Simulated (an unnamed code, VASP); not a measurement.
**One calculation of Al2O3, two programs**

```
CELL_PARAMETERS angstrom
2.37908 1.37356 4.32990
-2.37908 1.37356 4.32990
0.00000 -2.74712 4.32990
ATOMIC_POSITIONS crystal
Al 0.35229 0.35229 0.35229
Al 0.14771 0.14771 0.14771
Al 0.64771 0.64771 0.64771
Al 0.85229 0.85229 0.85229
O 0.55621 0.94379 0.25000
O 0.25000 0.55621 0.94379
O 0.94379 0.25000 0.55621
O 0.44379 0.05621 0.75000
O 0.75000 0.44379 0.05621
O 0.05621 0.75000 0.44379
```

Alike in both runs: task single point; functional LDA; k mesh 6 × 6 × 6; occupations gaussian, width 0.1 eV; no spin polarisation.

```csv
,VASP,unnamed code
version,VASP 6.6.1,unnamed code
potentials or method,"VASP PAW LDA potentials, release 64 (Al, O), cutoff 520 eV","scalar-relativistic, plane waves, PAW"
valence electrons in the cell,48,48
```

|  | VASP | unnamed code | unnamed code less VASP |
| --- | --- | --- | --- |
| gap on the k mesh at the Fermi level (eV) | 6.19 | 6.18 | -0.005 |
| least direct gap on the mesh (eV) | 6.19 | 6.18 | -0.005 |
| pressure (GPa) | -4.2 | -5.0 | -0.81 |
| traceless stress, the component that is largest in VASP (GPa) | -0.45 | -0.33 | +0.122 |
| rms of the force components (eV/Å) | 0.045 | 0.042 | -0.0029 |

LDA's correlation is that of Perdew and Zunger in VASP and of Perdew and Wang (1992) in the unnamed code. Atom by atom the forces differ by 0.003 eV/Å (rms over components).

Run times:

|  | VASP | unnamed code |
| --- | --- | --- |
| wall time | not given | 0.52 s |
| run on | 1 core | 8 threads |
| processor | Intel Xeon 6975P-C (Granite Rapids) | Intel Xeon 6975P-C (Granite Rapids) |
| launch command | `mpirun -np 1 vasp_std > vasp.out` | `dft run input.yaml --threads 8 --pin off --max-ram 22528MiB --backend cpu --events-out ev --progress --plain --runs-dir out` |

Each run was timed once on a shared host, so it is rough. A time includes anything else that the run computed. The unnamed code was a development build.
